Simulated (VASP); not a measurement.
# Br (P6_3/mmc) in VASP: further runs, part 2 of 2

VASP 6.6.1. The steps go on from the part before.

### 3 Single point, PBE

This run uses another cell than the first one, of 29.38 Å³/atom.

INCAR

```
PREC     = Accurate       # precision mode
ENCUT    = 520            # plane-wave cutoff, eV
EDIFF    = 1E-7           # SCF threshold, eV
ISMEAR   = 1              # smearing method
SIGMA    = 0.02           # smearing width, eV
LREAL    = False          # projectors in reciprocal space
LASPH    = True           # aspherical terms in the spheres
NELM     = 80             # most SCF steps
ALGO     = Normal         # electronic algorithm
ISIF     = 2              # what is computed and relaxed
LWAVE    = False          # write WAVECAR
LCHARG   = False          # write CHGCAR
GGA      = PE             # functional
NBANDS   = 14             # bands
```

KPOINTS

```
Automatic mesh
0
Gamma
  13 13 10
```

POSCAR

```
Br
1.0
    3.9711522847      0.0000000000      0.0000000000
   -1.9855761423      3.4391187608      0.0000000000
    0.0000000000      0.0000000000      4.3030937606
Br
2
Direct
    0.3333333333      0.6666666667      0.2500000000
    0.6666666667      0.3333333333      0.7500000000
```

Potentials or basis: VASP PAW PBE potentials, release 64 (Br).

Run with:

```bash
$ cat potpaw_PBE.64/Br/POTCAR > POTCAR
$ mpirun -np 1 vasp_std > vasp.out
```

OUTCAR:

```text
PREC = Accurate
   ENCUT = 520
   EDIFF = 1E-7
   ISMEAR = 1
   LREAL = False
   LASPH = True
   NELM = 80
   ISIF = 2
   GGA = PE

 ion  position               nearest neighbor table
   1  0.333  0.667  0.250-
   2  0.667  0.333  0.750-

  LATTYP: Found a hexagonal cell.
 ALAT       =     3.9711522847
 C/A-ratio  =     1.0835882011

  Lattice vectors:

 A1 = (   3.9711522847,   0.0000000000,   0.0000000000)
 A2 = (  -1.9855761423,   3.4391187608,   0.0000000000)
 A3 = (   0.0000000000,   0.0000000000,   4.3030937606)

Analysis of symmetry for initial positions (statically):
=====================================================================
 Subroutine PRICEL returns:
 Original cell was already a primitive cell.

 Routine SETGRP: Setting up the symmetry group for a
 hexagonal supercell.

 Subroutine GETGRP returns: Found 24 space group operations
 (whereof 12 operations were pure point group operations)
 out of a pool of 24 trial point group operations.

The static configuration has the point symmetry D_3d.
 The point group associated with its full space group is D_6h.

Analysis of symmetry for dynamics (positions and initial velocities):
=====================================================================
 Subroutine PRICEL returns:
 Original cell was already a primitive cell.

 Routine SETGRP: Setting up the symmetry group for a
 hexagonal supercell.

 Subroutine GETGRP returns: Found 24 space group operations
 (whereof 12 operations were pure point group operations)
 out of a pool of 24 trial point group operations.

The dynamic configuration has the point symmetry D_3d.
 The point group associated with its full space group is D_6h.

 Subroutine INISYM returns: Found 24 space group operations
 (whereof 12 operations are pure point group operations),
 and found     1 'primitive' translations

----------------------------------------------------------------------------------------

[... 116 lines left out ...]
   LORBIT       =      0    0 simple, 1 ext, 2 COOP (PROOUT), +10 PAW based schemes
   GGA     = PE    functional components
   LHFCALC =     F    Hartree Fock is set to
   AEXX    =    0.0000 exact exchange contribution
   IVDW    =     0    specifies the selected vdW correction
   LEPSILON=     F    determine dielectric tensor
   LRPA    =     F    only Hartree local field effects (RPA)
 non-spin polarized calculation
 Methfessel and Paxton  Order N= 1 SIGMA  =   0.02
  energy-cutoff  :      520.00
  volume of cell :       58.77
 maximum number of plane-waves:      1618
 NGX is ok and might be reduce to    30

 number of electron      14.0000000 magnetization

 Free energy of the ion-electron system (eV)
  ---------------------------------------------------
  ext. energy  EPLUGINS =         0.00000000
  ---------------------------------------------------
  free energy    TOTEN  =        -2.26369876 eV

  energy without entropy =       -2.26383450  energy(sigma->0) =       -2.26374401

 E-fermi :   0.9440     XC(G=0):  -8.6838

 val. band max:        0.9294836715   @ k =   0.3846   0.1538   0.1000
 cond. band min:       0.9441338158   @ k =   0.3077   0.0000   0.1000
 fundamental gap:      0.0146501443
 Fermi energy:         0.9439836922

 k-point     1 :       0.0000    0.0000    0.0000
  band No.  band energies     occupation
      1     -14.4183      2.00000
      2     -12.1476      2.00000
      3      -2.8268      2.00000
      4      -1.0648      2.00000
      5      -1.0648      2.00000
      6       0.7487      2.00000
      7       0.7487      2.00000
      8       1.7855      0.00000
      9       7.3225      0.00000
     10       7.6015      0.00000
     11      11.4408      0.00000
     12      11.4408      0.00000
     13      13.0113      0.00000
     14      13.0113      0.00000
[... 377 lines left out ...]
      1     -14.2477      2.00000
      2     -12.2962      2.00000
      3      -2.6511      2.00000
      4      -1.2695      2.00000
      5      -1.2512      2.00000
      6       0.1985      2.00000
      7       0.8506      2.00000
      8       1.4532      0.00000
      9       8.0017      0.00000
     10       8.5253      0.00000
     11      10.4590      0.00000
     12      11.3376      0.00000
     13      12.4834      0.00000
     14      13.2442      0.00000

 [... further k-points ...]
[... 5 lines left out ...]
  --------------------------------------------------------------------------------------
  -------------------------------------------------------------------------------------
  Total       -0.1705843     -0.1705843     -0.2821586     -0.0000000      0.0000000      0.0000000
  in kB       -4.6505586     -4.6505586     -7.6923547     -0.0000000      0.0000000      0.0000000
  external PRESSURE =      -5.6644906 kB  Pullay stress =       0.0000000 kB

 VOLUME and BASIS-vectors are now :
 -----------------------------------------------------------------------------
  energy-cutoff  :      520.00
  volume of cell :       58.77
      direct lattice vectors                 reciprocal lattice vectors
     3.971152285  0.000000000  0.000000000     0.251816080  0.145386081  0.000000000
    -1.985576142  3.439118761  0.000000000     0.000000000  0.290772163  0.000000000
     0.000000000  0.000000000  4.303093761     0.000000000  0.000000000  0.232390939

 POSITION                                       TOTAL-FORCE (eV/Angst)
 -----------------------------------------------------------------------------------
     -0.00000      2.29275      1.07577         0.000000     -0.000000      0.000000
      1.98558      1.14637      3.22732        -0.000000      0.000000      0.000000
 -----------------------------------------------------------------------------------
    total drift:                               -0.000000      0.000000      0.000000

  FREE ENERGIE OF THE ION-ELECTRON SYSTEM (eV)
  ---------------------------------------------------
  free  energy   TOTEN  =        -2.2636987567 eV

  energy  without entropy=       -2.2638345026  energy(sigma->0) =       -2.26374401
```

Run time: 26 s. Hardware: 1 thread of AMD EPYC 9R45 (Zen 5), shared host; peak memory 0.2 GiB.

What came out:

```
Free energy            : -2.2637 eV
Pressure               : -0.6 GPa
Band gap on the k mesh : zero (bands 7 and 8 overlap by 1.87 eV)
```

Stress tensor (GPa, compression positive):
```
-0.47  0.00  0.00
 0.00 -0.47  0.00
 0.00  0.00 -0.77
```

Levels at points of the mesh, in eV from the Fermi level:
```
           k point  band 4  band 5  band 6  band 7  band 8  band 9  band 10  band 11
(0.00, 0.00, 0.00)   -2.01   -2.01   -0.20   -0.20    0.84    6.38     6.66    10.50
(0.00, 0.00, 0.50)   -1.98   -1.11   -1.11   -1.11   -1.11    8.86     8.86     9.59
```

### 4 Single point, PBE

This run uses another cell than the first one, of 28.64 Å³/atom.

INCAR

```
ALGO = Normal
EDIFF = 1E-6
ENCUT = 520
GGA = PE
ISIF = 2
ISMEAR = 1
LASPH = True
LCHARG = False
LREAL = False
LWAVE = False
NBANDS = 14
NELM = 100
PREC = Accurate
SIGMA = 0.02
```

KPOINTS

```
k-points
0
Gamma
  15 15 8
```

POSCAR

```
Br
1.0
    3.9236795851      0.0000000000      0.0000000000
   -1.9618397926      3.3980061970      0.0000000000
    0.0000000000      0.0000000000      4.2957920915
Br
2
Direct
    0.3333333333      0.6666666667      0.2500000000
    0.6666666667      0.3333333333      0.7500000000
```

Run with:

```bash
$ cat potpaw_PBE.64/Br/POTCAR > POTCAR
$ mpirun -np 1 vasp_std > vasp.out
```

It took 26 s on 1 thread of AMD EPYC 9R45 (Zen 5), shared host; peak memory 0.2 GiB.

It converged, with:

* Free energy: -2.2680 eV
* Pressure: 0.0 GPa
* Band gap on the k mesh: zero (bands 7 and 8 overlap by 1.94 eV)

Levels at points of the mesh, in eV from the Fermi level:
```tsv
k point	band 5	band 6	band 7	band 8	band 9	band 10
(0.00, 0.00, 0.00)	-2.03	-0.19	-0.19	0.90	6.29	6.73
(0.00, 0.00, 0.50)	-1.12	-1.12	-1.12	-1.12	8.86	8.86
```

### 5 Relaxation of cell and atoms, PBE

This run uses another cell than the first one, of 26.11 Å³/atom.

INCAR

```
ALGO     = Normal         # electronic algorithm
EDIFF    = 1E-7           # SCF threshold, eV
EDIFFG   = -0.03          # ionic threshold
ENCUT    = 600            # plane-wave cutoff, eV
GGA      = PE             # functional
IBRION   = 2              # ionic algorithm
ISIF     = 3              # what is computed and relaxed
ISMEAR   = 1              # smearing method
LASPH    = T              # aspherical terms in the spheres
LCHARG   = F              # write CHGCAR
LREAL    = F              # projectors in reciprocal space
LWAVE    = F              # write WAVECAR
NELM     = 60             # most SCF steps
NSW      = 80             # ionic steps
PREC     = Accurate       # precision mode
SIGMA    = 0.02           # smearing width, eV
```

KPOINTS is that of step 4.

POSCAR

```
Br
1.0
    3.3300000000      0.0000000000      0.0000000000
   -1.6650000000      2.8838645946      0.0000000000
    0.0000000000      0.0000000000      5.4378900000
Br
2
Direct
    0.3333333333      0.6666666667      0.2500000000
    0.6666666667      0.3333333333      0.7500000000
```

Potentials or basis: VASP PAW PBE potentials, release 64 (Br).

Run with:

```bash
$ cat potpaw_PBE.64/Br/POTCAR > POTCAR
$ mpirun -np 1 vasp_std > vasp.out
```

OUTCAR:

```text
EDIFF = 1E-7
   EDIFFG = -0.03
   ENCUT = 600
   GGA = PE
   IBRION = 2
   ISIF = 3
   ISMEAR = 1
   LASPH = T
   LREAL = F
   NELM = 60
   NSW = 80
   PREC = Accurate

 ion  position               nearest neighbor table
   1  0.333  0.667  0.250-
   2  0.667  0.333  0.750-

  LATTYP: Found a hexagonal cell.
 ALAT       =     3.3300000000
 C/A-ratio  =     1.6330000000

  Lattice vectors:

 A1 = (   3.3300000000,   0.0000000000,   0.0000000000)
 A2 = (  -1.6650000000,   2.8838645946,   0.0000000000)
 A3 = (   0.0000000000,   0.0000000000,   5.4378900000)

Analysis of symmetry for initial positions (statically):
=====================================================================
 Subroutine PRICEL returns:
 Original cell was already a primitive cell.

 Routine SETGRP: Setting up the symmetry group for a
 hexagonal supercell.

 Subroutine GETGRP returns: Found 24 space group operations
[... 365 lines left out ...]
 fundamental gap:      0.0153082348
 Fermi energy:         1.1743630718

 k-point     1 :       0.0000    0.0000    0.0000
  band No.  band energies     occupation
      1     -14.3188      2.00000
      2     -11.9306      2.00000
      3      -2.7413      2.00000
      4      -0.8737      2.00000
      5      -0.8737      2.00000
      6       0.9810      2.00000
      7       0.9810      2.00000
      8       2.0687      0.00000
      9       7.4656      0.00000
     10       7.8914      0.00000
     11      11.6709      0.00000
[... 309 lines left out ...]
 k-point    24 :       0.4000    0.2000    0.0000
  band No.  band energies     occupation
      1     -13.2614      2.00000
      2     -12.7752      2.00000
      3      -2.7213      2.00000
      4      -1.2993      2.00000
      5      -1.1157      2.00000
      6      -0.5009      2.00000
      7      -0.2186      2.00000
      8       1.2077     -0.03987
      9       8.6188      0.00000
     10       9.7746      0.00000
     11      11.2472      0.00000

 [... further k-points ...]
[... 5 lines left out ...]
  --------------------------------------------------------------------------------------
  -------------------------------------------------------------------------------------
  Total       -0.0178758     -0.0178758      0.0348730      0.0000000     -0.0000000      0.0000000
  in kB       -0.4989718     -0.4989718      0.9734166      0.0000000     -0.0000000      0.0000000
  external PRESSURE =      -0.0081757 kB  Pullay stress =       0.0000000 kB
[... 17 lines left out ...]
  FREE ENERGIE OF THE ION-ELECTRON SYSTEM (eV)
  ---------------------------------------------------
  free  energy   TOTEN  =        -2.2673800291 eV

  energy  without entropy=       -2.2672942698  energy(sigma->0) =       -2.26735144

 reached required accuracy - stopping structural energy minimisation
```

CONTCAR:

```text
Br
   1.00000000000000
     3.9322634990224858    0.0000000000000002    0.0000000000000000
    -1.9661317495112427    3.4054400845243324    0.0000000000000008
     0.0000000000000000    0.0000000000000003    4.2863234110846760
  Br
     2
Direct
     0.3333333332999970    0.6666666667000030    0.2500000000000000
     0.6666666667000030    0.3333333332999970    0.7500000000000000

  0.00000000E+00  0.00000000E+00  0.00000000E+00
  0.00000000E+00  0.00000000E+00  0.00000000E+00
```

Wall time 8.7 min (1 thread of AMD EPYC 9R45 (Zen 5), shared host); peak memory 0.23 GiB.

Results:

* Free energy: -2.2674 eV
* Relaxed volume: 28.70 Å³/atom
* Relaxed cell: a = 3.932 Å, b = 3.932 Å, c = 4.286 Å, α = 90.00°, β = 90.00°, γ = 120.00°
* Space group after relaxing (to 0.1 Å): P6_3/mmc (No. 194)
* Energy gained by relaxing: 188.2 meV/atom
* Ionic steps: 27
* Pressure after relaxing: 0.0 GPa
* Band gap on the k mesh: zero (bands 7 and 8 overlap by 1.95 eV)

Step by step:
```tsv
step	energy change (eV)	largest force (eV/Å)	pressure (GPa)	volume (Å³)
1	0.0000	0.0000	0.62	52.22
2	-0.0023	0.0000	0.18	52.99
3	-0.0028	0.0000	-0.05	53.43
4	-0.0028	0.0000	-0.06	53.52
5	-0.0027	0.0000	-0.17	53.68
6	-0.0028	0.0000	-0.11	53.57
7	-0.0039	0.0000	-0.14	53.60
8	-0.0127	0.0000	-0.21	53.70
9	-0.0491	0.0000	-0.33	53.85
10	-0.1582	0.0000	-0.37	54.01
11	-0.3388	0.0000	0.93	53.67
12	-0.0024	0.0000	8.99	50.07
13	-0.2998	0.0000	4.03	52.56
14	-0.3517	0.0000	2.22	53.23
15	-0.3534	0.0000	2.06	53.29
16	-0.3535	0.0000	2.06	53.31
17	-0.3539	0.0000	2.08	53.37
18	-0.3542	0.0000	2.12	53.48
19	-0.3539	0.0000	2.19	53.71
20	-0.3542	0.0000	2.14	53.57
21	-0.3549	0.0000	2.11	53.62
22	-0.3568	0.0000	2.00	53.78
23	-0.3603	0.0000	1.80	54.09
24	-0.3661	0.0000	1.40	54.73
25	-0.3738	0.0000	0.68	56.02
26	-0.3741	0.0000	-0.54	58.65
27	-0.3763	0.0000	0.00	57.40
```

Final structure:
```
CELL_PARAMETERS angstrom
3.93226 0.00000 0.00000
-1.96613 3.40544 0.00000
0.00000 0.00000 4.28632
ATOMIC_POSITIONS crystal
Br 0.33333 0.66667 0.25000
Br 0.66667 0.33333 0.75000
```

Caveat: a cell axis changed by over 15 % at a fixed basis, so the end point is rough.

### 6 The runs side by side

| task | cell | k mesh | cutoff (eV) | gap on the mesh (eV) | pressure (GPa) |
| --- | --- | --- | --- | --- | --- |
| single point | a = 3.945, b = 3.945, c = 4.275 Å, angles 90.0, 90.0, 120.0°, 2 atoms | 13 × 13 × 10 | 520 | none | 0.0 |
| single point | a = 3.971, b = 3.971, c = 4.303 Å, angles 90.0, 90.0, 120.0°, 2 atoms | 13 × 13 × 10 | 520 | none | -0.6 |
| single point | a = 3.924, b = 3.924, c = 4.296 Å, angles 90.0, 90.0, 120.0°, 2 atoms | 15 × 15 × 8 | 520 | none | 0.0 |
| relaxation of cell and atoms | relaxed from a = 3.330, b = 3.330, c = 5.438 Å, angles 90.0, 90.0, 120.0°, 2 atoms | 15 × 15 × 8 | 600 | none | 0.0 |

Alike in all rows: level PBE; potentials or basis VASP PAW PBE potentials, release 64 (Br); no spin polarisation; smearing methfessel-paxton 0.02 eV.

Caveats: a cell axis changed by over 15 % at a fixed basis, so the end point is rough (at least some runs).

Absolute energies hang on the potentials; compare differences alone.
